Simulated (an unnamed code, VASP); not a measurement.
# One calculation of C, two programs

```xyz
2
Lattice="2.4442 0.0000 0.0000 -1.2221 2.1167 0.0000 0.0000 0.0000 3.5423" Properties=species:S:1:pos:R:3 pbc="T T T"
C     0.0000    1.4707    0.0000
C     1.2221    0.6461    0.0000
```

Change from the starting cell: mode 6 frozen in at +0.060 Å, equal normal strain along x, y and z -0.0083.

Alike in both runs: task single point; functional PBE; dispersion D3(BJ); k mesh 21 × 21 × 12; occupations gaussian, width 0.15 eV; no spin polarisation.

|  | VASP | unnamed code |
| --- | --- | --- |
| version | VASP 6.6.1 | unnamed code |
| potentials or method | VASP PAW PBE potentials, release 64 (C) | scalar-relativistic, plane waves, PAW |
| plane-wave cutoff (eV) | 520 | 520 |
| valence electrons in the cell | 8 | 8 |

|  | VASP | unnamed code | unnamed code less VASP |
| --- | --- | --- | --- |
| gap on the k mesh at the Fermi level (eV) | none | none | - |
| pressure (GPa) | 15.0 | 14.6 | -0.36 |
| traceless stress, the component that is largest in VASP (GPa) | 24.59 | 24.16 | -0.435 |
| rms of the force components (eV/Å) | 4.525 | 4.516 | -0.0091 |

Atom by atom the forces differ by 0.009 eV/Å (rms over components). A gap of «none» marks a metal or a gap that the smearing closes.

Cost of the runs:

|  | VASP | unnamed code |
| --- | --- | --- |
| wall time | not given | 27 s |
| run on | 1 core | 1 thread |
| processor | Intel Xeon Platinum 8559C (Emerald Rapids) | Arm Neoverse N1 |
| launch command | `mpirun -np 1 vasp_std > vasp.out` | `dft run input.yaml --threads 1 --pin off --max-ram 2048MiB --backend cpu --events-out ev --progress --plain --runs-dir out` |

Each time is that of a single run on a shared host, so it is rough. A time includes anything else that the run computed. The unnamed code was a development build. These times show the scale of the cost.
